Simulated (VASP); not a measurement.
Set up this calculation in VASP 6.6.1, as the native input.

```yaml
Task: single point
Functional: RPBE
Potentials_or_basis: VASP PAW PBE potentials, release 64 (Ni)
Cutoff: 520 eV
k_mesh: 10 × 10 × 15
Occupations: fermi-dirac, width 0.1 eV
Spin: no spin polarisation
Dipole_correction: no
Further_INCAR_settings: ALGO = Normal; EDIFF = 1e-06; NBANDS = 22
```

The structure of Ni lies in POSCAR:

```
Ni
1.0
    4.1368496971      0.0000000000      0.0000000000
   -2.0684248485      3.5826169293      0.0000000000
    0.0000000000      0.0000000000      2.4900668655
Ni
3
Direct
    0.0000000000      1.0000000000      0.0000000000
    0.3333333333      0.6666666667      0.5000000000
    0.6666666667      0.3333333333      0.5000000000
```

This cell differs from its parent crystal: volume scaled by 1.08.

One way to write it, as run:

INCAR

```
SYSTEM = Ni
  ALGO = Normal
  EDIFF = 1E-6
  ENCUT = 520
  GGA = RP
  ISIF = 2
  ISMEAR = -1
  LASPH = .True.
  LCHARG = .False.
  LREAL = .False.
  LWAVE = .False.
  NBANDS = 22
  NELM = 60
  PREC = Accurate
  SIGMA = 0.1
```

KPOINTS

```
k-points
0
Gamma
  10 10 15
  0 0 0
```

Potentials or basis: VASP PAW PBE potentials, release 64 (Ni).

Launch:

```bash
$ cat potpaw_PBE.64/Ni/POTCAR > POTCAR
$ mpirun -np 1 vasp_std > vasp.out
```

Results of the run:

```
Pressure               : -10.7 GPa
Band gap on the k mesh : zero (band 15 reaches 8.06 eV, above the bottom of band 16 at 7.57 eV)
```

Caveat: the PAW data sets were made with another functional, which shifts forces and pressure a little; the run has no spin polarisation.

Wall time 55 s on 1 thread of Intel(R) Xeon(R) Platinum 8259CL CPU @ 2.50GHz (Skylake/Cascade Lake), on a shared host, peak memory 0.2 GiB.
